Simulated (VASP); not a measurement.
Crystal: Cd.

```
Cd
1.0
     2.98000    0.00000    0.00000
    -1.49000    2.58076    0.00000
     0.00000    0.00000    5.62028
Cd
2
Direct
  0.33333 0.66667 0.75000
  0.66667 0.33333 0.25000
```

- Program: VASP 6.6.1
- Task: relaxation of cell and atoms
- Functional: LDA
- Potentials or basis: VASP PAW LDA potentials, release 64 (Cd_sv_GW)
- Cutoff: 630 eV
- k mesh: 16 × 16 × 8
- Occupations: gaussian, width 0.05 eV
- Spin: no spin polarisation

At the start: pressure -4.6 GPa; volume 21.61 Å³/atom.

Task: Where does the relaxation end?

Result: Over 5 steps the energy falls by 25.0 meV/atom and the volume is 19.96 Å³/atom (-7.6 %); space group P6_3/mmc (No. 194, to 0.1 Å) before and after.

The path:
```
step  energy change (eV)  largest force (eV/Å)  pressure (GPa)  volume (Å³)
   1              0.0000                0.0000           -4.61        43.22
   2             -0.0420                0.0000            1.60        39.45
   3             -0.0459                0.0000           -0.01        40.25
   4             -0.0487                0.0000           -0.03        40.10
   5             -0.0499                0.0000           -0.01        39.92
```

Final structure:
```yaml
crystal:
  lattice:
    - [2.92495, 0.00000, 0.00000]
    - [-1.46248, 2.53308, 0.00000]
    - [0.00000, 0.00000, 5.38811]
  atoms:
    - { symbol: Cd, position: [0.33333, 0.66667, 0.75000] }
    - { symbol: Cd, position: [0.66667, 0.33333, 0.25000] }
```

Cost: the LDA cell relaxation behind this (2 atoms in its input) took 5.5 min (wall time) on one MPI rank of Intel Xeon 6975P-C (Granite Rapids). Command: `mpirun -np 1 vasp_std > vasp.out`. The host was shared with other jobs.
